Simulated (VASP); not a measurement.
# Sm (Im-3m) in VASP: further runs

Runs on Sm. Level: PBE+U. Tasks: single point.

Everything below comes from runs of VASP 6.6.1. Logs are shortened: lines on timing, memory, paths and dates and some standing lists are left out, and cuts for length are marked.

## 1. The cell of the first run

Symmetry: Im-3m, No. 229, cubic system. Conventional cell: a = 4.515 Å, b = 4.515 Å, c = 4.515 Å, α = 90.00°, β = 90.00°, γ = 90.00°. Within 5.1 Å of Sm (site symmetry m-3m) lie 14 Sm at 3.91 to 4.51 Å.

This isn't the form of Sm at room conditions, which is rhombohedral.

## 2. Single point, PBE+U, collinear spin, ferromagnetic start (46.01 Å³/atom)

INCAR

```
ALGO = Normal
EDIFF = 1E-6
ENCUT = 600
GGA = PE
GGA_COMPAT = F
ISIF = 2
ISMEAR = 0
ISPIN = 2
LASPH = T
LCHARG = F
LDAU = T
LDAUJ = 0
LDAUL = 3
LDAUPRINT = 1
LDAUTYPE = 2
LDAUU = 6
LMAXMIX = 6
LORBIT = 11
LREAL = F
LWAVE = F
MAGMOM = 6.67
NBANDS = 18
NELM = 200
PREC = Accurate
SIGMA = 0.05
```

KPOINTS

```
k-points
0
Gamma
  8 8 8
```

POSCAR

```
Sm
1.0
   -2.2573908494      2.2573908494      2.2573908494
    2.2573908494     -2.2573908494      2.2573908494
    2.2573908494      2.2573908494     -2.2573908494
Sm
1
Direct
    0.0000000000      0.0000000000      0.0000000000
```

Potentials or basis: VASP PAW PBE potentials, release 64 (Sm).

Run with:

```
$ cat potpaw_PBE.64/Sm/POTCAR > POTCAR
$ mpirun -np 1 vasp_std > vasp.out
```

OUTCAR:

```text
EDIFF = 1E-6
   ENCUT = 600
   GGA = PE
   ISIF = 2
   ISMEAR = 0
   ISPIN = 2
   LASPH = T
   LORBIT = 11
   LREAL = F
   NELM = 200
   PREC = Accurate

 ion  position               nearest neighbor table
   1  0.000  0.000  0.000-

  LATTYP: Found a body centered cubic cell.
 ALAT       =     4.5147816988

  Lattice vectors:

 A1 = (  -2.2573908494,   2.2573908494,   2.2573908494)
 A2 = (   2.2573908494,  -2.2573908494,   2.2573908494)
 A3 = (   2.2573908494,   2.2573908494,  -2.2573908494)

Analysis of symmetry for initial positions (statically):
=====================================================================
 Subroutine PRICEL returns:
 Original cell was already a primitive cell.

 Routine SETGRP: Setting up the symmetry group for a
 body centered cubic supercell.

 Subroutine GETGRP returns: Found 48 space group operations
 (whereof 48 operations were pure point group operations)
 out of a pool of 48 trial point group operations.

The static configuration has the point symmetry O_h .

Analysis of symmetry for dynamics (positions and initial velocities):
=====================================================================
 Subroutine PRICEL returns:
 Original cell was already a primitive cell.

 Routine SETGRP: Setting up the symmetry group for a
 body centered cubic supercell.

 Subroutine GETGRP returns: Found 48 space group operations
 (whereof 48 operations were pure point group operations)
 out of a pool of 48 trial point group operations.

The dynamic configuration has the point symmetry O_h .

Analysis of structural, dynamic, and magnetic symmetry:
=====================================================================
 Subroutine PRICEL returns:
 Original cell was already a primitive cell.

 Routine SETGRP: Setting up the symmetry group for a
 body centered cubic supercell.

 Subroutine GETGRP returns: Found 48 space group operations
 (whereof 48 operations were pure point group operations)
 out of a pool of 48 trial point group operations.

The overall configuration has the point symmetry O_h .

 Subroutine INISYM returns: Found 48 space group operations
 (whereof 48 operations are pure point group operations),
 and found     1 'primitive' translations

----------------------------------------------------------------------------------------

                                     Primitive cell

  volume of cell :      46.0130

  direct lattice vectors                    reciprocal lattice vectors
    -2.257390849  2.257390849  2.257390849     0.000000000  0.221494652  0.221494652
     2.257390849 -2.257390849  2.257390849     0.221494652  0.000000000  0.221494652
     2.257390849  2.257390849 -2.257390849     0.221494652  0.221494652  0.000000000

  length of vectors
     3.909915644  3.909915644  3.909915644     0.313240740  0.313240740  0.313240740

  position of ions in fractional coordinates (direct lattice)
     0.000000000  0.000000000  0.000000000

  ion indices of the primitive-cell ions
   primitive index   ion index
                 1           1

----------------------------------------------------------------------------------------

 KPOINTS: k-points

Automatic generation of k-mesh.
 Grid dimensions read from file:
 generate k-points for:    8    8    8

 Generating k-lattice:

  Cartesian coordinates                     Fractional coordinates (reciprocal lattice)
     0.000000000  0.027686831  0.027686831     0.125000000  0.000000000  0.000000000
     0.027686831  0.000000000  0.027686831     0.000000000  0.125000000  0.000000000
     0.027686831  0.027686831  0.000000000     0.000000000  0.000000000  0.125000000

  Length of vectors
     0.039155093  0.039155093  0.039155093

  Shift w.r.t. Gamma in fractional coordinates (k-lattice)
     0.000000000  0.000000000  0.000000000

 Subroutine IBZKPT returns following result:
 ===========================================
[... 38 lines left out ...]
 SYSTEM =  unknown system
   PREC   = accura    normal or accurate (medium, high low for compatibility)
   ISTART =      0    job   : 0-new  1-cont  2-samecut
   ICHARG =      2    charge: 1-file 2-atom 10-const
   ISPIN  =      2    spin polarized calculation?
   LNONCOLLINEAR =      F non collinear calculations
   LSORBIT =      F    spin-orbit coupling
   LASPH  =      T    aspherical Exc in radial PAW
   ENCUT  =  600.0 eV  44.10 Ry    6.64 a.u.   7.81  7.81  7.81*2*pi/ulx,y,z
   NELM   =    200;   NELMIN=  2; NELMDL= -5     # of ELM steps
   EDIFF  = 0.1E-05   stopping-criterion for ELM
   LREAL  =      F    real-space projection
   EDIFFG = 0.1E-04   stopping-criterion for IOM
   NSW    =      0    number of steps for IOM
   IBRION =     -1    ionic relax: 0-MD 1-quasi-New 2-CG
   NFREE  =      0    steps in history (QN), initial steepest desc. (CG)
   ISIF   =      2    stress and relaxation
   ISYM   =      2    0-nonsym 1-usesym 2-fastsym
   POTIM  = 0.5000    time-step for ionic-motion
   TEBEG  =    0.0;   TEEND  =   0.0 temperature during run
   PSTRESS=    0.0 pullay stress
   NELECT =      16.0000    total number of electrons
   NUPDOWN=      -1.0000    fix difference up-down
   EMIN   =  10.00;   EMAX   =-10.00  energy-range for DOS
   EFERMI =   0.00;   METHOD = LEGACY
   ISMEAR =     0;   SIGMA  =   0.05  broadening in eV -4-tet -1-fermi 0-gaus
   EFERMI_NEDOS =   21; number of points for ismear=-14 and -15
   IALGO  =     38    algorithm
   IMIX   =      4    mixing-type and parameters
     AMIX     =   0.40;   BMIX     =  1.00
     AMIX_MAG =   1.60;   BMIX_MAG =  1.00
  volume/ion in A,a.u.               =      46.01       310.51
  Fermi-wavevector in a.u.,A,eV,Ry     =   1.151210  2.175472 18.031605  1.325286
  Thomas-Fermi vector in A             =   2.287870
   LORBIT       =     11    0 simple, 1 ext, 2 COOP (PROOUT), +10 PAW based schemes
 LDA+U is selected, type is set to LDAUTYPE =  2
   angular momentum for each species LDAUL =     3
   U (eV)           for each species LDAUU =   6.0
   J (eV)           for each species LDAUJ =   0.0
   GGA     = PE    functional components
   LHFCALC =     F    Hartree Fock is set to
   AEXX    =    0.0000 exact exchange contribution
   IVDW    =     0    specifies the selected vdW correction
   LEPSILON=     F    determine dielectric tensor
   LRPA    =     F    only Hartree local field effects (RPA)
 spin polarized calculation
 Gauss-broadening in eV      SIGMA  =   0.05
  energy-cutoff  :      600.00
  volume of cell :       46.01
 maximum number of plane-waves:      1566
   NGX = 15   NGY = 15   NGZ = 15

atom =   1  type =  1  l = 3

 onsite density matrix

spin component  1

  0.8303 -0.0000  0.1908 -0.0000 -0.0000 -0.0000  0.0000
 -0.0000  0.9781 -0.0000  0.0000 -0.0000 -0.0000 -0.0000
  0.1908 -0.0000  0.7318 -0.0000  0.0000  0.0000 -0.0000
 -0.0000  0.0000 -0.0000  0.9781  0.0000  0.0000  0.0000
 -0.0000 -0.0000  0.0000  0.0000  0.7318 -0.0000 -0.1908
 -0.0000 -0.0000  0.0000  0.0000 -0.0000  0.5840  0.0000
  0.0000 -0.0000 -0.0000  0.0000 -0.1908  0.0000  0.8303

spin component  2

  0.0001  0.0000  0.0000  0.0000  0.0000  0.0000 -0.0000
  0.0000  0.0001  0.0000 -0.0000  0.0000  0.0000  0.0000
  0.0000  0.0000  0.0000  0.0000 -0.0000 -0.0000  0.0000
  0.0000 -0.0000  0.0000  0.0001 -0.0000 -0.0000 -0.0000
  0.0000  0.0000 -0.0000 -0.0000  0.0000  0.0000 -0.0000
  0.0000  0.0000 -0.0000 -0.0000  0.0000  0.0000 -0.0000
 -0.0000  0.0000  0.0000 -0.0000 -0.0000 -0.0000  0.0001

 occupancies and eigenvectors

  o =  0.0000  v =  0.0000  0.0000  0.0000  0.0000  0.0000  0.0000  0.0000  0.6123 -0.0000 -0.7905  0.0000  0.0066 -0.0031  0.0051      0.0000  0.0000  0.0000  0.0000  0.0000  0.0000  0.0000  0.0000  0.0000  0.0000  0.0000  0.0000  0.0000  0.0000
  o =  0.0000  v =  0.0000  0.0000  0.0000  0.0000  0.0000  0.0000  0.0000  0.0051  0.0000 -0.0066 -0.0000 -0.7905  0.0034 -0.6123      0.0000  0.0000  0.0000  0.0000  0.0000  0.0000  0.0000  0.0000  0.0000  0.0000  0.0000  0.0000  0.0000  0.0000
  o =  0.0000  v =  0.0000  0.0000  0.0000  0.0000  0.0000  0.0000  0.0000  0.0019 -0.0000 -0.0025  0.0000  0.0027  1.0000  0.0021      0.0000  0.0000  0.0000  0.0000  0.0000  0.0000  0.0000  0.0000  0.0000  0.0000  0.0000  0.0000  0.0000  0.0000
  o =  0.0001  v =  0.0000  0.0000  0.0000  0.0000  0.0000  0.0000  0.0000  0.0000 -1.0000  0.0000 -0.0000  0.0000 -0.0000 -0.0000      0.0000  0.0000  0.0000  0.0000  0.0000  0.0000  0.0000  0.0000  0.0000  0.0000  0.0000  0.0000  0.0000  0.0000
  o =  0.0001  v =  0.0000  0.0000  0.0000  0.0000  0.0000  0.0000  0.0000  0.7903  0.0000  0.6122 -0.0020 -0.0159 -0.0000  0.0205      0.0000  0.0000  0.0000  0.0000  0.0000  0.0000  0.0000  0.0000  0.0000  0.0000  0.0000  0.0000  0.0000  0.0000
  o =  0.0001  v =  0.0000  0.0000  0.0000  0.0000  0.0000  0.0000  0.0000  0.0205  0.0000  0.0159 -0.0001  0.6122  0.0000 -0.7903      0.0000  0.0000  0.0000  0.0000  0.0000  0.0000  0.0000  0.0000  0.0000  0.0000  0.0000  0.0000  0.0000  0.0000
  o =  0.0001  v =  0.0000  0.0000  0.0000  0.0000  0.0000  0.0000  0.0000 -0.0016  0.0000 -0.0012 -1.0000 -0.0001  0.0000  0.0001      0.0000  0.0000  0.0000  0.0000  0.0000  0.0000  0.0000  0.0000  0.0000  0.0000  0.0000  0.0000  0.0000  0.0000
  o =  0.5840  v =  0.0019 -0.0000 -0.0024  0.0000 -0.0591  0.9972 -0.0458  0.0000  0.0000  0.0000  0.0000  0.0000  0.0000  0.0000      0.0000  0.0000  0.0000  0.0000  0.0000  0.0000  0.0000  0.0000  0.0000  0.0000  0.0000  0.0000  0.0000  0.0000
  o =  0.5840  v = -0.6124 -0.0000  0.7906  0.0000  0.0047  0.0035  0.0036  0.0000  0.0000  0.0000  0.0000  0.0000  0.0000  0.0000      0.0000  0.0000  0.0000  0.0000  0.0000  0.0000  0.0000  0.0000  0.0000  0.0000  0.0000  0.0000  0.0000  0.0000
  o =  0.5840  v =  0.0038  0.0000 -0.0049  0.0000  0.7883  0.0748  0.6106  0.0000  0.0000  0.0000  0.0000  0.0000  0.0000  0.0000      0.0000  0.0000  0.0000  0.0000  0.0000  0.0000  0.0000  0.0000  0.0000  0.0000  0.0000  0.0000  0.0000  0.0000
  o =  0.9781  v =  0.0010 -0.0000  0.0008  0.9995  0.0197 -0.0000 -0.0254  0.0000  0.0000  0.0000  0.0000  0.0000  0.0000  0.0000      0.0000  0.0000  0.0000  0.0000  0.0000  0.0000  0.0000  0.0000  0.0000  0.0000  0.0000  0.0000  0.0000  0.0000
  o =  0.9781  v =  0.7872 -0.0000  0.6097 -0.0043  0.0567  0.0000 -0.0732  0.0000  0.0000  0.0000  0.0000  0.0000  0.0000  0.0000      0.0000  0.0000  0.0000  0.0000  0.0000  0.0000  0.0000  0.0000  0.0000  0.0000  0.0000  0.0000  0.0000  0.0000
  o =  0.9781  v = -0.0733  0.0000 -0.0567 -0.0319  0.6094  0.0000 -0.7868  0.0000  0.0000  0.0000  0.0000  0.0000  0.0000  0.0000      0.0000  0.0000  0.0000  0.0000  0.0000  0.0000  0.0000  0.0000  0.0000  0.0000  0.0000  0.0000  0.0000  0.0000
  o =  0.9781  v = -0.0000 -1.0000 -0.0000 -0.0000 -0.0000  0.0000  0.0000  0.0000  0.0000  0.0000  0.0000  0.0000  0.0000  0.0000      0.0000  0.0000  0.0000  0.0000  0.0000  0.0000  0.0000  0.0000  0.0000  0.0000  0.0000  0.0000  0.0000  0.0000

 number of electron      16.0000000 magnetization       6.4540684

 Free energy of the ion-electron system (eV)
  ---------------------------------------------------
  ext. energy  EPLUGINS =         0.00000000
  ---------------------------------------------------
  free energy    TOTEN  =        -6.71839806 eV

  energy without entropy =       -6.70493778  energy(sigma->0) =       -6.71166792

 E-fermi :   1.8597     XC(G=0):  -8.4974

 val. band max:        1.8580118756   @ k =  -0.3750   0.3750   0.1250
 cond. band min:       1.8727187498   @ k =   0.2500   0.2500   0.1250
 fundamental gap:      0.0147068741
 Fermi energy:         1.8596625601

 spin component 1

 k-point     1 :       0.0000    0.0000    0.0000
  band No.  band energies     occupation
      1     -38.1076      1.00000
      2     -17.6160      1.00000
      3     -17.6160      1.00000
      4     -17.6160      1.00000
      5      -2.2567      1.00000
      6      -0.8285      1.00000
[... 1001 lines left out ...]
     17       9.3695      0.00000
     18      10.9682      0.00000

 [... further k-points ...]
[... 5 lines left out ...]
  --------------------------------------------------------------------------------------
  -------------------------------------------------------------------------------------
  Total       -0.3173184     -0.3173184     -0.3173184      0.0000000      0.0000000      0.0000000
  in kB      -11.0490660    -11.0490660    -11.0490660      0.0000000      0.0000000      0.0000000
  external PRESSURE =     -11.0490660 kB  Pullay stress =       0.0000000 kB

 VOLUME and BASIS-vectors are now :
 -----------------------------------------------------------------------------
  energy-cutoff  :      600.00
  volume of cell :       46.01
      direct lattice vectors                 reciprocal lattice vectors
    -2.257390849  2.257390849  2.257390849     0.000000000  0.221494652  0.221494652
     2.257390849 -2.257390849  2.257390849     0.221494652  0.000000000  0.221494652
     2.257390849  2.257390849 -2.257390849     0.221494652  0.221494652  0.000000000

 POSITION                                       TOTAL-FORCE (eV/Angst)
 -----------------------------------------------------------------------------------
      0.00000      0.00000      0.00000        -0.000000     -0.000000      0.000000
 -----------------------------------------------------------------------------------
    total drift:                                0.000000      0.000000     -0.000000

  FREE ENERGIE OF THE ION-ELECTRON SYSTEM (eV)
  ---------------------------------------------------
  free  energy   TOTEN  =        -6.7183980613 eV

  energy  without entropy=       -6.7049377829  energy(sigma->0) =       -6.71166792

 total charge

# of ion       s       p       d       f       tot
--------------------------------------------------
    1        2.071   5.648   0.267   5.658  13.645

 magnetization (x)

# of ion       s       p       d       f       tot
--------------------------------------------------
    1       -0.013  -0.076   0.148   5.658   5.717
```

Wall time 70 s (1 thread of Intel Xeon (Emerald Rapids), shared host); peak memory 0.24 GiB.

What came out:

* Free energy: -6.7184 eV
* Pressure: -1.1 GPa
* Net moment: 6.45 μB per cell
* Site moments: Sm +5.72 μB
* Valence electrons inside the program's atomic spheres: Sm 13.64

Eigenvalues of the final occupation matrices:
```csv
site,spin,trace,eigenvalues
site 1 f,1,5.66,0.58 0.58 0.58 0.98 0.98 0.98 0.98
site 1 f,2,0.00,0.00 0.00 0.00 0.00 0.00 0.00 0.00
```

Caveat: the magnetic or orbital state may not be the lowest; spin-orbit coupling is left out, which moves the levels of the heavy elements. The state reached can hang on the start; a lower one may exist.

## 3. Single point, PBE+U, collinear spin, ferromagnetic start

This run uses another cell than the first one, of 47.74 Å³/atom.

INCAR

```
  PREC = Accurate
  ENCUT = 600
  EDIFF = 1E-6
  ISMEAR = 0
  SIGMA = 0.05
  LREAL = F
  LASPH = T
  NELM = 200
  ALGO = Normal
  ISIF = 2
  LWAVE = F
  LCHARG = T
  ISPIN = 2
  MAGMOM = 6.68
  LORBIT = 11
  LMAXMIX = 6
  LDAU = T
  LDAUTYPE = 2
  LDAUL = 3
  LDAUU = 6
  LDAUJ = 0
  LDAUPRINT = 1
  GGA = PE
  LELF = T
  LVHAR = T
  NBANDS = 18
  GGA_COMPAT = F
```

KPOINTS

```
Automatic mesh
0
Gamma
  6 6 6
```

POSCAR

```
Sm
1.0
   -2.2852421139      2.2852421139      2.2852421139
    2.2852421139     -2.2852421139      2.2852421139
    2.2852421139      2.2852421139     -2.2852421139
Sm
1
Direct
    0.0000000000      0.0000000000      0.0000000000
```

Potentials or basis: VASP PAW PBE potentials, release 64 (Sm).

Run with:

```
$ cat potpaw_PBE.64/Sm/POTCAR > POTCAR
$ mpirun -np 1 vasp_std > vasp.out
```

Wall time 43 s (1 thread of Intel Xeon (Emerald Rapids), shared host); peak memory 0.22 GiB.

It converged, with:

```yaml
Free_energy: -6.7142 eV
Pressure: -1.7 GPa
Net_moment: 6.52 μB per cell
Site_moments: Sm +5.74 μB
Valence_electrons_inside_the_program's_atomic_spheres: Sm 13.65
```

Levels at points of the mesh, in eV from the Fermi level:
Spin up:
| k point | band 7 | band 8 | band 9 | band 10 | band 11 | band 12 | band 13 | band 14 | band 15 | band 16 |
| --- | --- | --- | --- | --- | --- | --- | --- | --- | --- | --- |
| (0.00, 0.00, 0.00) | -2.54 | -2.54 | -2.54 | -0.12 | -0.12 | -0.12 | 1.73 | 1.73 | 1.73 | 3.25 |
| (0.50, 0.00, 0.00) | -2.58 | -2.55 | -1.57 | -0.08 | -0.06 | 0.03 | 0.47 | 0.69 | 3.15 | 3.80 |
| (0.50, 0.50, 0.50) | -2.61 | -2.61 | -0.96 | -0.96 | 0.08 | 0.08 | 0.08 | 4.44 | 4.44 | 4.44 |
Spin down:
| k point | band 1 | band 2 | band 3 | band 4 | band 5 | band 6 | band 7 | band 8 | band 9 | band 10 |
| --- | --- | --- | --- | --- | --- | --- | --- | --- | --- | --- |
| (0.00, 0.00, 0.00) | -37.25 | -17.46 | -17.46 | -17.46 | -3.20 | 2.64 | 2.64 | 2.64 | 4.39 | 4.39 |
| (0.50, 0.00, 0.00) | -37.22 | -17.88 | -17.60 | -17.47 | -0.70 | 1.33 | 1.54 | 4.23 | 4.97 | 5.93 |
| (0.50, 0.50, 0.50) | -37.20 | -17.76 | -17.76 | -17.76 | -0.02 | -0.02 | 4.99 | 4.99 | 4.99 | 5.95 |

Eigenvalues of the final occupation matrices:
| site | spin | trace | eigenvalues |
| --- | --- | --- | --- |
| site 1 f | 1 | 5.68 | 0.59 0.59 0.59 0.98 0.98 0.98 0.98 |
| site 1 f | 2 | 0.00 | 0.00 0.00 0.00 0.00 0.00 0.00 0.00 |

Caveat: the magnetic or orbital state may not be the lowest; spin-orbit coupling is left out, which moves the levels of the heavy elements. The state reached can hang on the start; a lower one may exist.

## 4. Single point, PBE+U, collinear spin, ferromagnetic start

This run uses another cell than the first one, of 49.42 Å³/atom.

INCAR

```
PREC     = Accurate       # precision mode
ENCUT    = 600            # plane-wave cutoff, eV
EDIFF    = 1E-6           # SCF threshold, eV
ISMEAR   = 0              # smearing method
SIGMA    = 0.05           # smearing width, eV
LREAL    = False          # projectors in reciprocal space
LASPH    = True           # aspherical terms in the spheres
NELM     = 200            # most SCF steps
ALGO     = Normal         # electronic algorithm
ISIF     = 2              # what is computed and relaxed
LWAVE    = False          # write WAVECAR
LCHARG   = False          # write CHGCAR
ISPIN    = 2              # spin polarisation
MAGMOM   = 6.82           # initial moments
LORBIT   = 11             # projections on sites
LMAXMIX  = 6              # l up to which the mixer works
LDAU     = True           # DFT+U
LDAUTYPE = 2            
LDAUL    = 3              # shell
LDAUU    = 6              # U, eV
LDAUJ    = 0            
LDAUPRINT= 1            
GGA      = PE             # functional
NBANDS   = 18             # bands
GGA_COMPAT= False
```

KPOINTS

```
regular mesh
0
Gamma
  6 6 6
```

POSCAR

```
Sm
1.0
   -2.3118018372      2.3118018372      2.3118018372
    2.3118018372     -2.3118018372      2.3118018372
    2.3118018372      2.3118018372     -2.3118018372
Sm
1
Direct
    0.0000000000      0.0000000000      0.0000000000
```

Run with:

```
$ cat potpaw_PBE.64/Sm/POTCAR > POTCAR
$ mpirun -np 1 vasp_std > vasp.out
```

Run time: 34 s. Hardware: 1 thread of Intel Xeon (Emerald Rapids), shared host; peak memory 0.22 GiB.

It converged, with:

```
Free energy                                           : -6.6959 eV
Pressure                                              : -1.8 GPa
Net moment                                            : 6.53 μB per cell
Site moments                                          : Sm +5.74 μB
Valence electrons inside the program's atomic spheres : Sm 13.65
```

Levels at points of the mesh, in eV from the Fermi level:
Spin up:
| k point | band 7 | band 8 | band 9 | band 10 | band 11 | band 12 | band 13 | band 14 | band 15 | band 16 |
| --- | --- | --- | --- | --- | --- | --- | --- | --- | --- | --- |
| (0.00, 0.00, 0.00) | -2.52 | -2.52 | -2.52 | -0.12 | -0.12 | -0.12 | 1.71 | 1.71 | 1.71 | 3.18 |
| (0.50, 0.00, 0.00) | -2.55 | -2.52 | -1.52 | -0.08 | -0.06 | 0.02 | 0.50 | 0.62 | 3.07 | 3.70 |
| (0.50, 0.50, 0.50) | -2.58 | -2.58 | -0.89 | -0.89 | 0.07 | 0.07 | 0.07 | 4.28 | 4.28 | 4.28 |
Spin down:
```
           k point  band 3  band 4  band 5  band 6  band 7  band 8
(0.00, 0.00, 0.00)  -17.49  -17.49   -3.16    2.61    2.61    2.61
(0.50, 0.00, 0.00)  -17.62  -17.50   -0.67    1.35    1.45    4.14
(0.50, 0.50, 0.50)  -17.76  -17.76    0.04    0.04    4.85    4.85
```

Eigenvalues of the final occupation matrices:
| site | spin | trace | eigenvalues |
| --- | --- | --- | --- |
| site 1 f | 1 | 5.69 | 0.59 0.59 0.59 0.98 0.98 0.98 0.98 |
| site 1 f | 2 | 0.00 | 0.00 0.00 0.00 0.00 0.00 0.00 0.00 |

Caveat: the magnetic or orbital state may not be the lowest; spin-orbit coupling is left out, which moves the levels of the heavy elements. The state reached can hang on the start; a lower one may exist.

(Part 1 of 2 ends here.)
